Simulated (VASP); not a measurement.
# Ta4C3 (P4mm) in VASP: single point with r2SCAN

Aim: the single point of Ta4C3 with r2SCAN.

All numbers are computed with VASP 6.6.1; they aren't measurements. Logs are shortened: lines on timing, memory, paths and dates and some standing lists are left out, and cuts for length are marked.

## (1) The cell of the first run

Symmetry: P4mm, No. 99, tetragonal system. The conventional cell has a = 4.425 Å, b = 4.425 Å, c = 4.425 Å, α = 90.00°, β = 90.00°, γ = 90.00°. Within 2.7 Å of Ta (site symmetry 2mm) lie 4 C at 2.02 to 2.40 Å. Ta (site symmetry 4mm) has 4 C at 2.22 Å within 2.9 Å. Ta (site symmetry 4mm) has 6 C at 2.02 to 2.40 Å within 2.7 Å. Within 2.7 Å of C (site symmetry 2mm) lie 6 Ta at 2.02 to 2.40 Å. Within 2.7 Å of C (site symmetry 4mm) lie 6 Ta at 2.02 to 2.40 Å.

## (2) Single point, r2SCAN

POSCAR

```
Ta4C3
1.0
    4.4247933841      0.0000000000      0.0000000000
    0.0000000000      4.4247933841      0.0000000000
    0.0000000000      0.0000000000      4.4247933841
Ta C
4 3
Direct
    0.0000000000      0.5000000000      0.5000000000
    0.5000000000      0.0000000000      0.5000000000
    0.5000000000      0.5000000000      0.0000000000
    0.0000000000      0.0000000000      0.0000000000
    0.5000000000      0.0000000000     -0.0423748600
    0.0000000000      0.5000000000     -0.0423748600
    0.0000000000      0.0000000000      0.4576251400
```

INCAR.step1

```
SYSTEM = Ta4C3
ALGO = Normal
EDIFF = 1E-4
ENCUT = 520
GGA = PE
ISMEAR = 0
LASPH = .TRUE.
LCHARG = .FALSE.
LREAL = .FALSE.
LWAVE = .TRUE.
NBANDS = 37
NELM = 80
PREC = Accurate
SIGMA = 0.15
```

INCAR.step2

```
SYSTEM = Ta4C3
ALGO = Normal
EDIFF = 1E-6
ENCUT = 520
ISIF = 2
ISMEAR = 0
ISTART = 1
LASPH = .TRUE.
LCHARG = .FALSE.
LMIXTAU = .TRUE.
LREAL = .FALSE.
LWAVE = .FALSE.
METAGGA = R2SCAN
NBANDS = 37
NELM = 80
PREC = Accurate
SIGMA = 0.15
```

KPOINTS

```
k-points
0
G
  10 10 10
  0 0 0
```

Potentials or basis: VASP PAW PBE potentials, release 64 (Ta_pv, C).

The run is started by

```console
$ cat potpaw_PBE.64/Ta_pv/POTCAR potpaw_PBE.64/C/POTCAR > POTCAR
$ cp INCAR.step1 INCAR
$ mpirun -np 1 vasp_std > vasp.out
$ cp INCAR.step2 INCAR
$ mpirun -np 1 vasp_std > vasp.out
```

OUTCAR:

```text
SYSTEM = Ta4C3
   EDIFF = 1E-6
   ENCUT = 520
   ISIF = 2
   ISMEAR = 0
   ISTART = 1
   LASPH = .TRUE.
   LREAL = .FALSE.
   METAGGA = R2SCAN
   NELM = 80
   PREC = Accurate

 ion  position               nearest neighbor table
   1  0.000  0.500  0.500-   6 2.02   7 2.22   7 2.22   6 2.40   3 3.13   3 3.13   4 3.13   4 3.13
                             2 3.13   4 3.13   2 3.13   4 3.13   2 3.13   3 3.13   3 3.13   2 3.13
   2  0.500  0.000  0.500-   5 2.02   7 2.22   7 2.22   5 2.40   3 3.13   3 3.13   4 3.13   4 3.13
                             1 3.13   3 3.13   3 3.13   1 3.13   4 3.13   1 3.13   4 3.13   1 3.13
   3  0.500  0.500  0.000-   5 2.22   6 2.22   5 2.22   6 2.22   2 3.13   1 3.13   2 3.13   2 3.13
                             4 3.13   4 3.13   2 3.13   1 3.13   4 3.13   1 3.13   1 3.13   4 3.13
   4  0.000  0.000  0.000-   7 2.02   6 2.22   5 2.22   6 2.22   5 2.22   7 2.40   1 3.13   2 3.13
                             1 3.13   1 3.13   3 3.13   2 3.13   1 3.13   2 3.13   3 3.13   3 3.13
   5  0.500  0.000  0.958-   2 2.02   3 2.22   4 2.22   3 2.22   4 2.22   2 2.40
   6  0.000  0.500  0.958-   1 2.02   3 2.22   4 2.22   4 2.22   3 2.22   1 2.40
   7  0.000  0.000  0.458-   4 2.02   2 2.22   1 2.22   1 2.22   2 2.22   4 2.40

  LATTYP: Found a simple cubic cell.
 ALAT       =     4.4247933841

  Lattice vectors:

 A1 = (   4.4247933841,   0.0000000000,   0.0000000000)
 A2 = (   0.0000000000,   4.4247933841,   0.0000000000)
 A3 = (   0.0000000000,   0.0000000000,   4.4247933841)

Analysis of symmetry for initial positions (statically):
=====================================================================
 Subroutine PRICEL returns:
 Original cell was already a primitive cell.

 Routine SETGRP: Setting up the symmetry group for a
 simple cubic supercell.

 Subroutine GETGRP returns: Found  8 space group operations
 (whereof  8 operations were pure point group operations)
 out of a pool of 48 trial point group operations.

The static configuration has the point symmetry C_4v.

Analysis of symmetry for dynamics (positions and initial velocities):
=====================================================================
 Subroutine PRICEL returns:
 Original cell was already a primitive cell.

 Routine SETGRP: Setting up the symmetry group for a
 simple cubic supercell.

 Subroutine GETGRP returns: Found  8 space group operations
 (whereof  8 operations were pure point group operations)
 out of a pool of 48 trial point group operations.

The dynamic configuration has the point symmetry C_4v.

 Subroutine INISYM returns: Found  8 space group operations
 (whereof  8 operations are pure point group operations),
 and found     1 'primitive' translations

----------------------------------------------------------------------------------------

                                     Primitive cell

  volume of cell :      86.6321

  direct lattice vectors                    reciprocal lattice vectors
     4.424793384  0.000000000  0.000000000     0.225999253  0.000000000  0.000000000
     0.000000000  4.424793384  0.000000000     0.000000000  0.225999253  0.000000000
     0.000000000  0.000000000  4.424793384     0.000000000  0.000000000  0.225999253

  length of vectors
     4.424793384  4.424793384  4.424793384     0.225999253  0.225999253  0.225999253

  position of ions in fractional coordinates (direct lattice)
     0.000000000  0.500000000  0.500000000
     0.500000000  0.000000000  0.500000000
     0.500000000  0.500000000  0.000000000
     0.000000000  0.000000000  0.000000000
     0.500000000  0.000000000  0.957625140
     0.000000000  0.500000000  0.957625140
     0.000000000  0.000000000  0.457625140

  ion indices of the primitive-cell ions
   primitive index   ion index
                 1           1
                 2           2
                 3           3
                 4           4
                 5           5
                 6           6
                 7           7

----------------------------------------------------------------------------------------

 KPOINTS: k-points

Automatic generation of k-mesh.
 Grid dimensions read from file:
 generate k-points for:   10   10   10

 Generating k-lattice:

  Cartesian coordinates                     Fractional coordinates (reciprocal lattice)
     0.022599925  0.000000000  0.000000000     0.100000000  0.000000000  0.000000000
     0.000000000  0.022599925  0.000000000     0.000000000  0.100000000  0.000000000
     0.000000000  0.000000000  0.022599925     0.000000000  0.000000000  0.100000000

  Length of vectors
     0.022599925  0.022599925  0.022599925

  Shift w.r.t. Gamma in fractional coordinates (k-lattice)
     0.000000000  0.000000000  0.000000000

 Subroutine IBZKPT returns following result:
 ===========================================

 Found    126 irreducible k-points:

 Following reciprocal coordinates:
            Coordinates               Weight
  0.000000  0.000000  0.000000      1.000000
  0.100000  0.000000  0.000000      4.000000
  0.000000  0.000000  0.100000      2.000000
  0.200000  0.000000  0.000000      4.000000
  0.000000  0.000000  0.200000      2.000000
  0.300000  0.000000  0.000000      4.000000
[... 16 lines left out ...]
  0.500000  0.100000  0.000000      4.000000
  0.000000  0.500000  0.100000      4.000000
 [... further k-points ...]
   k-points           NKPTS =    126   k-points in BZ     NKDIM =    126   number of bands    NBANDS=     37
   number of dos      NEDOS =    301   number of ions     NIONS =      7
   total plane-waves  NPLWV =  46656
   dimension x,y,z NGX =    36 NGY =   36 NGZ =   36
   dimension x,y,z NGXF=    72 NGYF=   72 NGZF=   72
   ions per type =               4   3
   NGX,Y,Z   is equivalent  to a cutoff of  13.53, 13.53, 13.53 a.u.
   NGXF,Y,Z  is equivalent  to a cutoff of  27.05, 27.05, 27.05 a.u.
 SYSTEM =  Ta4C3
   PREC   = accura    normal or accurate (medium, high low for compatibility)
   ISTART =      1    job   : 0-new  1-cont  2-samecut
   ICHARG =      0    charge: 1-file 2-atom 10-const
   ISPIN  =      1    spin polarized calculation?
   LNONCOLLINEAR =      F non collinear calculations
   LSORBIT =      F    spin-orbit coupling
   LASPH  =      T    aspherical Exc in radial PAW
   ENCUT  =  520.0 eV  38.22 Ry    6.18 a.u.   8.23  8.23  8.23*2*pi/ulx,y,z
   NELM   =     80;   NELMIN=  2; NELMDL=  0     # of ELM steps
   EDIFF  = 0.1E-05   stopping-criterion for ELM
   LREAL  =      F    real-space projection
   EDIFFG = 0.1E-04   stopping-criterion for IOM
   NSW    =      0    number of steps for IOM
   IBRION =     -1    ionic relax: 0-MD 1-quasi-New 2-CG
   NFREE  =      0    steps in history (QN), initial steepest desc. (CG)
   ISIF   =      2    stress and relaxation
   ISYM   =      2    0-nonsym 1-usesym 2-fastsym
   POTIM  = 0.5000    time-step for ionic-motion
   TEBEG  =    0.0;   TEEND  =   0.0 temperature during run
   PSTRESS=    0.0 pullay stress
   NELECT =      56.0000    total number of electrons
   NUPDOWN=      -1.0000    fix difference up-down
   EMIN   =  10.00;   EMAX   =-10.00  energy-range for DOS
   EFERMI =   0.00;   METHOD = LEGACY
   ISMEAR =     0;   SIGMA  =   0.15  broadening in eV -4-tet -1-fermi 0-gaus
   EFERMI_NEDOS =   21; number of points for ismear=-14 and -15
   IALGO  =     38    algorithm
   IMIX   =      4    mixing-type and parameters
     AMIX     =   0.40;   BMIX     =  1.00
     AMIX_MAG =   1.60;   BMIX_MAG =  1.00
  volume/ion in A,a.u.               =      12.38        83.52
  Fermi-wavevector in a.u.,A,eV,Ry     =   1.415504  2.674915 27.261344  2.003652
  Thomas-Fermi vector in A             =   2.536936
   LORBIT       =      0    0 simple, 1 ext, 2 COOP (PROOUT), +10 PAW based schemes
   METAGGA = R2SCAN    functional components
   LHFCALC =     F    Hartree Fock is set to
   AEXX    =    0.0000 exact exchange contribution
   IVDW    =     0    specifies the selected vdW correction
   LEPSILON=     F    determine dielectric tensor
   LRPA    =     F    only Hartree local field effects (RPA)
 non-spin polarized calculation
 Gauss-broadening in eV      SIGMA  =   0.15
  energy-cutoff  :      520.00
  volume of cell :       86.63
 maximum number of plane-waves:      2360
 NGX is ok and might be reduce to    36

 number of electron      56.0000015 magnetization

 Free energy of the ion-electron system (eV)
  ---------------------------------------------------
  ext. energy  EPLUGINS =         0.00000000
  ---------------------------------------------------
  free energy    TOTEN  =      -227.10543140 eV

  energy without entropy =     -227.06491666  energy(sigma->0) =     -227.08517403

 E-fermi :   7.1841     XC(G=0): -13.9782

 val. band max:        7.1813378382   @ k =   0.0000   0.5000   0.3000
 cond. band min:       7.1883520884   @ k =   0.1000   0.4000   0.3000
 fundamental gap:      0.0070142502
 Fermi energy:         7.1840511422

 k-point     1 :       0.0000    0.0000    0.0000
  band No.  band energies     occupation
      1     -29.4723      2.00000
      2     -29.4146      2.00000
      3     -29.4146      2.00000
      4     -28.7866      2.00000
      5     -28.7603      2.00000
      6     -28.7603      2.00000
[... 29 lines left out ...]
     36      11.2490      0.00000
     37      12.0732      0.00000

 k-point     2 :       0.1000    0.0000    0.0000
  band No.  band energies     occupation
      1     -29.4674      2.00000
      2     -29.4094      2.00000
      3     -29.4070      2.00000
      4     -28.7863      2.00000
      5     -28.7619      2.00000
      6     -28.7606      2.00000
[... 29 lines left out ...]
     36      11.3477      0.00000
     37      12.0508      0.00000

 k-point     3 :       0.0000    0.0000    0.1000
  band No.  band energies     occupation
      1     -29.4649      2.00000
      2     -29.4095      2.00000
      3     -29.4095      2.00000
      4     -28.7862      2.00000
      5     -28.7579      2.00000
      6     -28.7579      2.00000
[... 29 lines left out ...]
     36      11.5959      0.00000
     37      12.0617      0.00000
[... 761 lines left out ...]
 k-point    23 :       0.5000    0.1000    0.0000
  band No.  band energies     occupation
      1     -29.4130      2.00000
      2     -29.3603      2.00000
      3     -29.3352      2.00000
      4     -28.7925      2.00000
      5     -28.7921      2.00000
      6     -28.7846      2.00000
[... 29 lines left out ...]
     36      11.1344      0.00000
     37      11.2798      0.00000

 k-point    24 :       0.0000    0.5000    0.1000
  band No.  band energies     occupation
      1     -29.4212      2.00000
      2     -29.3508      2.00000
      3     -29.3352      2.00000
      4     -28.8117      2.00000
      5     -28.7921      2.00000
      6     -28.7859      2.00000
[... 29 lines left out ...]
     36      11.0608      0.00000
     37      11.5587      0.00000

 [... further k-points ...]
[... 5 lines left out ...]
  --------------------------------------------------------------------------------------
  -------------------------------------------------------------------------------------
  Total        0.3959822      0.3959822      7.8931225      0.0000000      0.0000000     -0.0000000
  in kB        7.3233068      7.3233068    145.9756567      0.0000000      0.0000000     -0.0000000
  external PRESSURE =      53.5407568 kB  Pullay stress =       0.0000000 kB

 VOLUME and BASIS-vectors are now :
 -----------------------------------------------------------------------------
  energy-cutoff  :      520.00
  volume of cell :       86.63
      direct lattice vectors                 reciprocal lattice vectors
     4.424793384  0.000000000  0.000000000     0.225999253  0.000000000  0.000000000
     0.000000000  4.424793384  0.000000000     0.000000000  0.225999253  0.000000000
     0.000000000  0.000000000  4.424793384     0.000000000  0.000000000  0.225999253

 POSITION                                       TOTAL-FORCE (eV/Angst)
 -----------------------------------------------------------------------------------
      0.00000      2.21240      2.21240        -0.000000     -0.000000     -2.651160
      2.21240      0.00000      2.21240         0.000000      0.000000     -2.651160
      2.21240      2.21240      0.00000        -0.000000     -0.000000     -0.511581
      0.00000      0.00000      0.00000        -0.000000      0.000000     -1.896867
      2.21240      0.00000      4.23729        -0.000000      0.000000      2.447255
      0.00000      2.21240      4.23729        -0.000000      0.000000      2.447255
      0.00000      0.00000      2.02490        -0.000000      0.000000      2.816258
 -----------------------------------------------------------------------------------
    total drift:                                0.000000      0.000000      0.002137

  FREE ENERGIE OF THE ION-ELECTRON SYSTEM (eV)
  ---------------------------------------------------
  free  energy   TOTEN  =      -227.1054313998 eV

  energy  without entropy=     -227.0649166595  energy(sigma->0) =     -227.08517403
```

It took 33 min on 1 thread of Intel Xeon 8259CL, shared host; peak memory 0.43 GiB.

What came out:

```
Free energy            : -227.1054 eV
Pressure               : 5.4 GPa
Largest force          : 2.816 eV/Å
Band gap on the k mesh : zero (bands 28 and 29 overlap by 0.90 eV)
```

Forces in eV/Å, atoms in the order of the input:
```
Ta   0.000  0.000 -2.651
Ta   0.000  0.000 -2.651
Ta   0.000  0.000 -0.512
Ta   0.000  0.000 -1.897
C    0.000  0.000  2.447
C    0.000  0.000  2.447
C    0.000  0.000  2.816
```

Levels at points of the mesh, in eV from the Fermi level:
```csv
k point,band 26,band 27,band 28,band 29,band 30,band 31
"(0.00, 0.00, 0.00)",-1.54,-0.88,-0.88,-0.43,0.62,0.62
"(0.50, 0.00, 0.00)",-2.19,-1.18,0.16,0.43,0.81,1.77
"(0.00, 0.00, 0.50)",-2.22,-2.20,0.35,0.35,0.77,2.10
"(0.50, 0.50, 0.00)",-1.74,-0.40,-0.40,1.82,1.82,1.91
"(0.00, 0.50, 0.50)",-1.78,-0.47,-0.33,1.77,1.82,1.97
"(0.50, 0.50, 0.50)",-1.16,-1.07,-0.39,3.50,3.52,3.52
```

Caveat: the cell differs from its parent crystal (all C atoms moved +0.188 Å, as atom 5 towards its neighbour atom 2 (Ta) at 2.212 Å); the stress differs along the axes, from 1 to 15 GPa; the PAW data sets were made with another functional, which shifts forces and pressure a little; spin-orbit coupling is left out, which moves the levels of the heavy elements.
